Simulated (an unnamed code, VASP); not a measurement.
Pt: VASP beside the unnamed code

Contents of INCAR:

```
PREC = Accurate
ENCUT = 520
EDIFF = 1E-6
ISMEAR = 0
SIGMA = 0.15
LREAL = F
LASPH = T
NELM = 100
ALGO = Normal
ISIF = 2
LWAVE = F
LCHARG = F
NBANDS = 11
```

KPOINTS

```
regular mesh
0
Gamma
  22 22 22
```

The input POSCAR:

```
Pt
1.0
    0.0000000000      1.9204621283      1.9204621283
    1.9204621283      0.0000000000      1.9204621283
    1.9204621283      1.9204621283      0.0000000000
Pt
1
Direct
    0.0000000000      0.0000000000      0.0000000000
```

Input for the unnamed code:

```yaml
crystal:
  lattice:
    - [0.0, 1.9204621283, 1.9204621283]
    - [1.9204621283, 0.0, 1.9204621283]
    - [1.9204621283, 1.9204621283, 0.0]
  atoms:
    - { symbol: Pt, position: [0.0, 0.0, 0.0] }
basis:
  ecutwfc: 420
kpoints:
  mp_grid: { grid: [22, 22, 22] }
hamiltonian:
  xc: lda
  pseudopotentials: { kind: paw, paw: { folder: soft_1 } }
scf:
  occupations: { method: gaussian, width: 0.15 }
output:
  forces: true
  stress: true
  eigenvalues: true
```

Alike in both runs: task single point; functional LDA; k mesh 22 × 22 × 22; occupations gaussian, width 0.15 eV; no spin polarisation.

|  | VASP | unnamed code |
| --- | --- | --- |
| version | VASP 6.6.1 | unnamed code |
| potentials or method | VASP PAW LDA potentials, release 64 (Pt), cutoff 520 eV | scalar-relativistic, plane waves, PAW |
| valence electrons in the cell | 10 | 18 |

```tsv
	VASP	unnamed code	unnamed code less VASP
gap on the k mesh at the Fermi level (eV)	none	none	-
pressure (GPa)	15.1	14.1	-0.95
```

LDA's correlation is that of Perdew and Zunger in VASP and of Perdew and Wang (1992) in the unnamed code. A gap of «none» marks a metal or a gap that the smearing closes. VASP's potentials hold 10 valence electrons a cell and the unnamed code's 18, so a difference there can come from the potentials and not from the codes.

Neither program's run includes spin-orbit coupling.

How long it took:

- unnamed code: 1.9 s of wall time on 1 thread of an Intel Xeon 6975P-C (Granite Rapids), started by `dft run input.yaml --threads 1 --pin off --max-ram 2048MiB --backend cpu --events-out ev --progress --plain --runs-dir out`.

Each run was timed once on a host shared with other jobs, which can slow it. A time includes anything else that the run computed. The unnamed code was a development build. These times show the scale of the cost.
